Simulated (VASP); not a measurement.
# Ge2Cl (I4/mmm) in VASP: single point with PBE

Aim: the single point of Ge2Cl with PBE.

Program: VASP 6.6.1. These are calculated values, not measurements. Logs are shortened: lines on timing, memory, paths and dates and some standing lists are left out, and cuts for length are marked.

## Step 1: The cell of the first run

The structure is tetragonal, space group I4/mmm (No. 139). The conventional cell has a = 5.273 Å, b = 5.273 Å, c = 5.578 Å, α = 90.00°, β = 90.00°, γ = 90.00°. Ge (site symmetry mmm) has 2 Cl at 2.64 Å and 2 Ge at 2.79 Å within 3.5 Å. Cl (site symmetry 4/mmm) has 4 Ge at 2.64 Å within 3.5 Å.

The cell was generated, and may not be a known phase.

## Step 2: Single point, PBE

Input file INCAR:

```
SYSTEM = Ge2Cl
ALGO = Normal ; EDIFF = 1E-6
ENCUT = 500 ; GGA = PE
GGA_COMPAT = .False. ; ISIF = 2
ISMEAR = 0 ; LASPH = .True.
LCHARG = .True. ; LELF = .True.
LREAL = .False. ; LVHAR = .True.
LWAVE = .False. ; NBANDS = 24
NELM = 120 ; PREC = Accurate
SIGMA = 0.2
```

Input file KPOINTS:

```
k-points
0
Gamma
  6 6 6
  0 0 0
```

Input file POSCAR:

```
Ge2Cl
1.0
   -2.6362923624      2.6362923624      2.7891050443
    2.6362923624     -2.6362923624      2.7891050443
    2.6362923624      2.6362923624     -2.7891050443
Ge Cl
2 1
Direct
    0.5000000000      0.0000000000      0.5000000000
    0.0000000000      0.5000000000      0.5000000000
    0.0000000000      0.0000000000      0.0000000000
```

Potentials or basis: VASP PAW PBE potentials, release 64 (Ge_d, Cl).

Started as:

```console
$ cat potpaw_PBE.64/Ge_d/POTCAR potpaw_PBE.64/Cl/POTCAR > POTCAR
$ mpirun -np 1 vasp_std > vasp.out
```

OUTCAR:

```text
SYSTEM = Ge2Cl
   EDIFF = 1E-6
   ENCUT = 500
   GGA = PE
   ISIF = 2
   ISMEAR = 0
   LASPH = .True.
   LREAL = .False.
   NELM = 120
   PREC = Accurate

 ion  position               nearest neighbor table
   1  0.500  0.000  0.500-   3 2.64   3 2.64   2 2.79   2 2.79
   2  0.000  0.500  0.500-   3 2.64   3 2.64   1 2.79   1 2.79
   3  0.000  0.000  0.000-   1 2.64   2 2.64   2 2.64   1 2.64

  LATTYP: Found a body centered tetragonal cell.
 ALAT       =     5.2725847248
 C/A-ratio  =     1.0579649981

  Lattice vectors:

 A1 = (  -2.6362923624,   2.6362923624,   2.7891050443)
 A2 = (   2.6362923624,  -2.6362923624,   2.7891050443)
 A3 = (   2.6362923624,   2.6362923624,  -2.7891050443)

Analysis of symmetry for initial positions (statically):
=====================================================================
 Subroutine PRICEL returns:
 Original cell was already a primitive cell.

 Routine SETGRP: Setting up the symmetry group for a
 body centered tetragonal supercell.

 Subroutine GETGRP returns: Found 16 space group operations
 (whereof 16 operations were pure point group operations)
 out of a pool of 16 trial point group operations.

The static configuration has the point symmetry D_4h.

Analysis of symmetry for dynamics (positions and initial velocities):
=====================================================================
 Subroutine PRICEL returns:
 Original cell was already a primitive cell.

 Routine SETGRP: Setting up the symmetry group for a
 body centered tetragonal supercell.

 Subroutine GETGRP returns: Found 16 space group operations
 (whereof 16 operations were pure point group operations)
 out of a pool of 16 trial point group operations.

The dynamic configuration has the point symmetry D_4h.

 Subroutine INISYM returns: Found 16 space group operations
 (whereof 16 operations are pure point group operations),
 and found     1 'primitive' translations

----------------------------------------------------------------------------------------

                                     Primitive cell

  volume of cell :      77.5375

  direct lattice vectors                    reciprocal lattice vectors
    -2.636292362  2.636292362  2.789105044     0.000000000  0.189660300  0.179268974
[... 84 lines left out ...]
   LSORBIT =      F    spin-orbit coupling
   LASPH  =      T    aspherical Exc in radial PAW
   ENCUT  =  500.0 eV  36.75 Ry    6.06 a.u.   8.49  8.49  8.49*2*pi/ulx,y,z
   NELM   =    120;   NELMIN=  2; NELMDL= -5     # of ELM steps
   EDIFF  = 0.1E-05   stopping-criterion for ELM
   LREAL  =      F    real-space projection
   EDIFFG = 0.1E-04   stopping-criterion for IOM
   NSW    =      0    number of steps for IOM
   IBRION =     -1    ionic relax: 0-MD 1-quasi-New 2-CG
   NFREE  =      0    steps in history (QN), initial steepest desc. (CG)
   ISIF   =      2    stress and relaxation
   ISYM   =      2    0-nonsym 1-usesym 2-fastsym
   POTIM  = 0.5000    time-step for ionic-motion
   TEBEG  =    0.0;   TEEND  =   0.0 temperature during run
   PSTRESS=    0.0 pullay stress
   NELECT =      35.0000    total number of electrons
   NUPDOWN=      -1.0000    fix difference up-down
   EMIN   =  10.00;   EMAX   =-10.00  energy-range for DOS
   EFERMI =   0.00;   METHOD = LEGACY
   ISMEAR =     0;   SIGMA  =   0.20  broadening in eV -4-tet -1-fermi 0-gaus
   EFERMI_NEDOS =   21; number of points for ismear=-14 and -15
   IALGO  =     38    algorithm
   IMIX   =      4    mixing-type and parameters
     AMIX     =   0.40;   BMIX     =  1.00
     AMIX_MAG =   1.60;   BMIX_MAG =  1.00
  volume/ion in A,a.u.               =      25.85       174.42
  Fermi-wavevector in a.u.,A,eV,Ry     =   1.255818  2.373153 21.457474  1.577080
  Thomas-Fermi vector in A             =   2.389557
   LORBIT       =      0    0 simple, 1 ext, 2 COOP (PROOUT), +10 PAW based schemes
   GGA     = PE    functional components
   LHFCALC =     F    Hartree Fock is set to
   AEXX    =    0.0000 exact exchange contribution
   IVDW    =     0    specifies the selected vdW correction
   LEPSILON=     F    determine dielectric tensor
   LRPA    =     F    only Hartree local field effects (RPA)
 non-spin polarized calculation
 Gauss-broadening in eV      SIGMA  =   0.20
  energy-cutoff  :      500.00
  volume of cell :       77.54
 maximum number of plane-waves:      1987
 NGX is ok and might be reduce to    36

 number of electron      34.9999990 magnetization

 Free energy of the ion-electron system (eV)
  ---------------------------------------------------
  ext. energy  EPLUGINS =         0.00000000
  ---------------------------------------------------
  free energy    TOTEN  =        -9.85465557 eV

  energy without entropy =       -9.80891854  energy(sigma->0) =       -9.83178706

 E-fermi :   3.6958     XC(G=0):  -9.1963

 val. band max:        3.6820921108   @ k =   0.5000   0.1667   0.0000
 cond. band min:       3.7043679636   @ k =   0.3333   0.0000  -0.0000
 fundamental gap:      0.0222758528
 Fermi energy:         3.6958428998

 k-point     1 :       0.0000    0.0000    0.0000
  band No.  band energies     occupation
      1     -21.4525      2.00000
      2     -21.4206      2.00000
      3     -21.4158      2.00000
      4     -21.3943      2.00000
      5     -21.3617      2.00000
      6     -21.3617      2.00000
[... 637 lines left out ...]
     23       9.8802      0.00000
     24      10.2502      0.00000

 [... further k-points ...]

------------------------ aborting loop because EDIFF is reached ----------------------------------------

  FORCE on cell =-STRESS in cart. coord.  units (eV):
  Direction    XX          YY          ZZ          XY          YZ          ZX
  --------------------------------------------------------------------------------------
  -------------------------------------------------------------------------------------
  Total       -0.0057258     -0.0057258     -0.0392133      0.0000000     -0.0000000      0.0000000
  in kB       -0.1183142     -0.1183142     -0.8102743      0.0000000     -0.0000000      0.0000000
  external PRESSURE =      -0.3489676 kB  Pullay stress =       0.0000000 kB

 VOLUME and BASIS-vectors are now :
 -----------------------------------------------------------------------------
  energy-cutoff  :      500.00
  volume of cell :       77.54
      direct lattice vectors                 reciprocal lattice vectors
    -2.636292362  2.636292362  2.789105044     0.000000000  0.189660300  0.179268974
     2.636292362 -2.636292362  2.789105044     0.189660300  0.000000000  0.179268974
     2.636292362  2.636292362 -2.789105044     0.189660300  0.189660300  0.000000000

 POSITION                                       TOTAL-FORCE (eV/Angst)
 -----------------------------------------------------------------------------------
      0.00000      2.63629      0.00000         0.000000      0.000000      0.000000
      2.63629      0.00000      0.00000        -0.000000     -0.000000     -0.000000
      0.00000      0.00000      0.00000        -0.000000     -0.000000     -0.000000
 -----------------------------------------------------------------------------------
    total drift:                                0.000000      0.000000     -0.000000

  FREE ENERGIE OF THE ION-ELECTRON SYSTEM (eV)
  ---------------------------------------------------
  free  energy   TOTEN  =        -9.8546555709 eV

  energy  without entropy=       -9.8089185431  energy(sigma->0) =       -9.83178706
```

OSZICAR:

```text
N       E                     dE             d eps       ncg     rms          rms(c)
DAV:   1     0.280784851257E+03    0.28078E+03   -0.17066E+04  1696   0.311E+03
DAV:   2     0.355638583679E+02   -0.24522E+03   -0.23766E+03  1464   0.703E+02
DAV:   3    -0.797912652904E+01   -0.43543E+02   -0.43079E+02  1752   0.165E+02
DAV:   4    -0.991226342422E+01   -0.19331E+01   -0.19304E+01  1704   0.402E+01
DAV:   5    -0.995801805282E+01   -0.45755E-01   -0.45752E-01  1784   0.667E+00    0.695E+00
DAV:   6    -0.986846015114E+01    0.89558E-01   -0.12144E-01  2144   0.328E+00    0.397E+00
DAV:   7    -0.985471106509E+01    0.13749E-01   -0.75180E-02  2064   0.231E+00    0.908E-01
DAV:   8    -0.985453961824E+01    0.17145E-03   -0.10198E-02  1808   0.919E-01    0.126E-01
DAV:   9    -0.985461416550E+01   -0.74547E-04   -0.10554E-03  1888   0.258E-01    0.611E-02
DAV:  10    -0.985464487191E+01   -0.30706E-04   -0.86298E-05  1792   0.671E-02    0.234E-02
DAV:  11    -0.985465523997E+01   -0.10368E-04   -0.13894E-05  1872   0.364E-02    0.922E-03
DAV:  12    -0.985465557095E+01   -0.33098E-06   -0.30103E-06  1496   0.211E-02
   1 F= -.98546556E+01 E0= -.98317871E+01  d E =-.457370E-01
```

It took 47 s on 1 thread of Intel Xeon (Emerald Rapids), shared host; peak memory 0.22 GiB.

What came out:

- Free energy: -9.8547 eV
- Pressure: 0.0 GPa
- Band gap on the k mesh: zero (an odd number of electrons rules out a gap without spin polarisation)

Caveat: an odd number of electrons without spin polarisation forces a metal; a magnetic or distorted state may lie lower.

The gap in the log of VASP goes by the Fermi energy; the results here count the filled bands.